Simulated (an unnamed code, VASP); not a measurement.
**One calculation of SiRu, two programs**

```
CELL_PARAMETERS angstrom
2.93652 0.00000 0.00000
0.00000 2.93652 0.00000
0.00000 0.00000 2.93652
ATOMIC_POSITIONS crystal
Si 0.00000 0.00000 0.00000
Ru 0.50000 0.50000 0.50000
```

Alike in both runs: functional PBE; k mesh 18 × 18 × 18; occupations gaussian, width 0.1 eV; no spin polarisation.

The unnamed code relaxed the structure, and its values are those at the end. VASP's run is a single point on that final structure, the one shown.

|  | VASP | unnamed code |
| --- | --- | --- |
| version | VASP 6.6.1 | unnamed code |
| potentials or method | VASP PAW PBE potentials, release 64 (Si, Ru_pv), cutoff 500 eV | scalar-relativistic, plane waves, PAW |
| valence electrons in the cell | 18 | 20 |

```tsv
	VASP	unnamed code	unnamed code less VASP
gap on the k mesh at the Fermi level (eV)	none	none	-
pressure (GPa)	0.0	0.0	0.00
```

A gap of «none» marks a metal or a gap that the smearing closes. VASP's potentials hold 18 valence electrons a cell and the unnamed code's 20, so a difference there can come from the potentials and not from the codes.

Time and hardware:

|  | unnamed code | VASP |
| --- | --- | --- |
| wall time | 12 s | not given |
| run on | 1 thread | 1 core |
| processor | Intel Xeon Platinum 8488C (Sapphire Rapids) | Intel Xeon Platinum 8259CL (Skylake/Cascade Lake) |
| launch command | `dft run input.yaml --threads 1 --pin off --max-ram 2560MiB --backend cpu --events-out ev --progress --plain --runs-dir out` | `mpirun -np 1 vasp_std > vasp.out` |

Each run was timed once on a shared host, so it is rough. The unnamed code's time covers its whole relaxation, of 4 steps. The unnamed code was a development build.
